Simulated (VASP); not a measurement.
Si2P: relaxation of cell and atoms with PBE

Si2P:

```
CELL_PARAMETERS angstrom
3.56010 0.00000 0.00000
-1.78005 3.08314 0.00000
0.00000 0.00000 4.99103
ATOMIC_POSITIONS crystal
Si 0.00000 0.00000 0.26850
Si 0.00000 0.00000 0.73150
P 0.00000 0.00000 0.00000
```

The cell was generated, and may not be a known phase.

| Property | Result |
| --- | --- |
| Program | VASP 6.6.1 |
| Task | relaxation of cell and atoms |
| Functional | PBE |
| Potentials or basis | VASP PAW PBE potentials, release 64 (Si, P) |
| Cutoff | 500 eV |
| k mesh | 6 × 6 × 4 |
| Occupations | gaussian, width 0.2 eV |
| Spin | no spin polarisation |
| Dipole correction | no |
| Further INCAR settings | ALGO = Normal; EDIFF = 1e-07; IBRION = 2; EDIFFG = -0.08; NSW = 36; ISIF = 3 |

```
Relaxed volume                        : 15.06 Å³/atom
Relaxed cell                          : a = 2.652 Å, b = 2.652 Å, c = 7.421 Å, α = 90.00°, β = 90.00°, γ = 120.00°
Space group after relaxing (to 0.1 Å) : P6/mmm (No. 191)
Pressure after relaxing               : -0.1 GPa
Largest force after relaxing          : 0.073 eV/Å
```

Forces in eV/Å, atoms in the order of the input:
```
Si   0.000  0.000 -0.073
Si   0.000  0.000  0.073
P    0.000  0.000  0.000
```

Stress tensor (GPa, compression positive):
```
 0.17  0.00  0.00
 0.00  0.17  0.00
 0.00  0.00 -0.75
```

Final structure:
```
CELL_PARAMETERS angstrom
2.65180 0.00000 0.00000
-1.32590 2.29653 0.00000
0.00000 0.00000 7.42056
ATOMIC_POSITIONS crystal
Si 0.00000 0.00000 0.32402
Si 0.00000 0.00000 0.67598
P 0.00000 0.00000 0.00000
```

Levels at points of the mesh, in eV from the Fermi level:
| k point | band 2 | band 3 | band 4 | band 5 | band 6 | band 7 | band 8 | band 9 | band 10 |
| --- | --- | --- | --- | --- | --- | --- | --- | --- | --- |
| (0.00, 0.00, 0.00) | -12.05 | -11.75 | -4.50 | -3.73 | 6.96 | 6.96 | 7.02 | 7.44 | 11.01 |
| (0.50, 0.00, 0.00) | -7.25 | -5.85 | -5.81 | -4.89 | -4.61 | 0.57 | 1.54 | 3.06 | 4.35 |
| (0.00, 0.00, 0.50) | -13.21 | -9.77 | -7.49 | 1.03 | 1.35 | 6.97 | 6.97 | 10.47 | 11.98 |
| (0.50, 0.00, 0.50) | -7.03 | -7.03 | -5.98 | -3.31 | -2.96 | -2.94 | 1.62 | 3.10 | 5.01 |

Wall time 10 min on 1 thread of Intel(R) Xeon(R) Processor (Emerald Rapids), with other jobs on the host, peak memory 0.17 GiB.

Caveat: the volume moved by over 15 % at a fixed basis, so the end points are rough; the bands computed are all filled at some k points, so no gap is given; the relaxation stopped at a loose force limit of 0.08 eV/Å, so its end isn't a converged minimum.
